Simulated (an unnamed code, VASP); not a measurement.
# BAs in VASP and in the unnamed code

```
CELL_PARAMETERS angstrom
0.00000 2.38850 2.38850
2.38850 0.00000 2.38850
2.38850 2.38850 0.00000
ATOMIC_POSITIONS crystal
B 0.01813 0.01813 0.01813
As 0.75000 0.75000 0.75000
```

Change from the starting cell: all B atoms moved +0.150 Å, as atom 1 along Cartesian [1 1 1].

Alike in both runs: task single point; functional r2SCAN; k mesh 10 × 10 × 10; occupations gaussian, width 0.05 eV; no spin polarisation.

```csv
,VASP,unnamed code
version,VASP 6.6.1,unnamed code
potentials or method,"VASP PAW PBE potentials, release 64 (B, As), cutoff 550 eV","scalar-relativistic, plane waves, PAW"
valence electrons in the cell,8,18
```

|  | VASP | unnamed code | unnamed code less VASP |
| --- | --- | --- | --- |
| gap on the k mesh at the Fermi level (eV) | none | none | - |
| pressure (GPa) | 2.1 | 1.8 | -0.28 |
| traceless stress, the component that is largest in VASP (GPa) | -2.43 | -2.35 | +0.077 |
| rms of the force components (eV/Å) | 1.129 | 1.121 | -0.0079 |

VASP's potentials were made for PBE, not for r2SCAN. Atom by atom the forces differ by 0.008 eV/Å (rms over components). A gap of «none» marks a metal or a gap that the smearing closes. The functional is the same, so the differences come from potentials, cutoffs and numerics. VASP's potentials hold 8 valence electrons a cell and the unnamed code's 18, so a difference there can come from the potentials and not from the codes.

Time and hardware:

|  | VASP | unnamed code |
| --- | --- | --- |
| wall time | not given | 7.1 s |
| run on | 1 core | 1 thread |
| processor | Intel Xeon Platinum 8375C (Ice Lake) | Intel Xeon Platinum 8488C (Sapphire Rapids) |
| launch command | `mpirun -np 1 vasp_std > vasp.out` | `dft run input.yaml --threads 1 --pin off --max-ram 2560MiB --backend cpu --events-out ev --progress --plain --runs-dir out` |

Each run was timed once on a host shared with other jobs, which can slow it. A time includes anything else that the run computed. The unnamed code was a development build.
